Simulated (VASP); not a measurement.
The system is YbAl2Si2.

```
CELL_PARAMETERS angstrom
4.14857 0.00000 0.00000
-2.07429 3.59277 0.00000
0.00000 0.00000 7.05171
ATOMIC_POSITIONS crystal
Yb 0.00000 0.00000 0.00000
Al 0.66667 0.33333 0.36835
Al 0.33333 0.66667 0.63165
Si 0.66667 0.33333 0.73834
Si 0.33333 0.66667 0.26166
```

Base run:

| Property | Result |
| --- | --- |
| Program | VASP 6.6.1 |
| Functional | LDA |
| Potentials or basis | VASP PAW PBE potentials, release 64 (Yb, Al, Si) |
| Cutoff | 600 eV |
| k mesh | 6 × 6 × 3 |
| Occupations | fermi-dirac, width 0.1 eV |
| Spin | no spin polarisation |

Its results: band gap on the k mesh zero (bands 19 and 20 overlap by 0.86 eV); pressure -5.3 GPa; largest force 0.145 eV/Å.

The run is repeated on the same cell with these changes: k mesh from 6 × 6 × 3 to 4 × 4 × 2. What comes out?

Band gap on the k mesh zero (bands 19 and 20 overlap by 0.84 eV); pressure -4.6 GPa; largest force 0.150 eV/Å.

Caveats: some runs use coarse meshes; the PAW data sets were made with another functional, which shifts forces and pressure a little; spin-orbit coupling is left out, which moves the levels of the heavy elements; the cell stands under tension (at least some runs).

Time and hardware: of two timed runs behind this (LDA single point; inputs of 5 atoms), the shorter took 2.5 min of wall time and the longer 7.2 min, on one MPI rank of Intel Xeon (Emerald Rapids) or Intel Xeon 8481C. Launch command: `mpirun -np 1 vasp_std > vasp.out`. The hosts were shared with other jobs.
